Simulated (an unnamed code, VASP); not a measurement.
Hf: VASP beside the unnamed code

File INCAR:

```
ALGO = Normal ; EDIFF = 1E-6
ENCUT = 520 ; GGA = CA
ISIF = 2 ; ISMEAR = -1
LASPH = T ; LCHARG = T
LELF = T ; LREAL = F
LVHAR = T ; LWAVE = F
NBANDS = 17 ; NELM = 100
PREC = Accurate ; SIGMA = 0.1
```

Contents of KPOINTS:

```
k-points
0
Gamma
  12 12 7
```

File POSCAR:

```
Hf
1.0
    3.1183974891      0.0000000000      0.0000000000
   -1.5591987445      2.7006114446      0.0000000000
    0.0000000000      0.0000000000      4.9475473504
Hf
2
Direct
    0.3333333333      0.6666666667      0.2500000000
    0.6666666667      0.3333333333      0.7500000000
```

Input for the unnamed code:

```yaml
crystal:
  lattice:
    - [3.1183974891, 0.0, 0.0]
    - [-1.5591987445, 2.7006114446, 0.0]
    - [0.0, 0.0, 4.9475473504]
  atoms:
    - { symbol: Hf, position: [0.3333333333, 0.6666666667, 0.25] }
    - { symbol: Hf, position: [0.6666666667, 0.3333333333, 0.75] }
hamiltonian:
  xc: lda
  pseudopotentials:
    kind: paw
    paw:
      Hf: "pseudopotentials/Hf.paw"
basis:
  ecutwfc: 420
  fft_grid_basis: typed
kpoints:
  mp_grid: { grid: [12, 12, 7], shift: [0, 0, 0] }
magnetization:
  spin_polarized: false
scf:
  occupations: { method: fermi_dirac, width: 0.1 }
  lower_state_search: "off"
output:
  stress: true
  write_density: true
  write_potential: true
  elf: true
  volumetric_format: npy
```

Alike in both runs: task single point; functional LDA; k mesh 12 × 12 × 7; occupations fermi-dirac, width 0.1 eV; no spin polarisation.

|  | VASP | unnamed code |
| --- | --- | --- |
| version | VASP 6.6.1 | unnamed code |
| potentials or method | VASP PAW LDA potentials, release 64 (Hf_pv), cutoff 520 eV | plane waves (420 eV) with PAW, scalar-relativistic |
| valence electrons in the cell | 20 | 52 |

|  | VASP | unnamed code | unnamed code less VASP |
| --- | --- | --- | --- |
| pressure (GPa) | 0.1 | 0.0 | -0.08 |
| traceless stress, the component that is largest in VASP (GPa) | 0.05 | 0.07 | +0.025 |

LDA's correlation is that of Perdew and Zunger in VASP and of Perdew and Wang (1992) in the unnamed code. VASP's potentials hold 20 valence electrons a cell and the unnamed code's 52, so a difference there can come from the potentials and not from the codes.

Spin-orbit coupling is off throughout.

How long it took:

- unnamed code: 2.7 s of wall time on 2 threads of an Arm Neoverse V2, started by `dft run input.yaml --threads 2 --pin off --max-ram 5120MiB --backend cpu --events-out ev --progress --plain --runs-dir out`.

Each time is that of a single run on a host shared with other jobs, which can slow it. A time includes anything else that the run computed. The unnamed code was a development build.
